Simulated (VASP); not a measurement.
A run of VASP 6.6.1 is set up as follows.

POSCAR

```
H
1.0
   11.0000000000      0.0000000000      0.0000000000
    0.0000000000     11.5000000000      0.0000000000
    0.0000000000      0.0000000000     12.0000000000
H
2
Direct
    0.4545454545      0.4782608696      0.4670266365
    0.4545454545      0.4782608696      0.5288066969
```

The input INCAR.step1:

```
SYSTEM = H
ALGO = Normal
EDIFF = 1E-5
ENCUT = 440
GGA = PE
GGA_COMPAT = .FALSE.
ISMEAR = 0
LASPH = .TRUE.
LCHARG = .FALSE.
LREAL = .FALSE.
LWAVE = .TRUE.
NBANDS = 8
NELM = 120
NELMDL = -8
PREC = Accurate
SIGMA = 0.01
```

File INCAR.step2:

```
SYSTEM = H
ALGO = Normal
BPARAM = 11.95
CPARAM = 0.0093
EDIFF = 1E-6
ENCUT = 440
GGA_COMPAT = .FALSE.
ISIF = 2
ISMEAR = 0
ISTART = 1
IVDW_NL = 2
LASPH = .TRUE.
LCHARG = .FALSE.
LMIXTAU = .TRUE.
LREAL = .FALSE.
LUSE_VDW = .TRUE.
LWAVE = .FALSE.
METAGGA = R2SCAN
NBANDS = 8
NELM = 120
PREC = Accurate
SIGMA = 0.01
```

KPOINTS

```
k-points
0
G
  1 1 1
  0 0 0
```

Potentials or basis: VASP PAW PBE potentials, release 64 (H).

Launch:

```console
$ cat potpaw_PBE.64/H/POTCAR > POTCAR
$ cp INCAR.step1 INCAR
$ mpirun -np 1 vasp_gam > vasp.out
$ cp INCAR.step2 INCAR
$ mpirun -np 1 vasp_gam > vasp.out
```

(1) What does it give for the largest force?

(2) What does it give for the gap between the frontier levels?

Answers

(1) 0.017 eV/Å.

(2) 10.86 eV.

Caveat: the PAW data sets were made with another functional, which shifts forces and pressure a little.

The VASP run behind this (2 atoms in its input) needed 12 min (wall time) on one MPI rank of AMD EPYC 9R45 (Zen 5). The host was shared with other jobs.
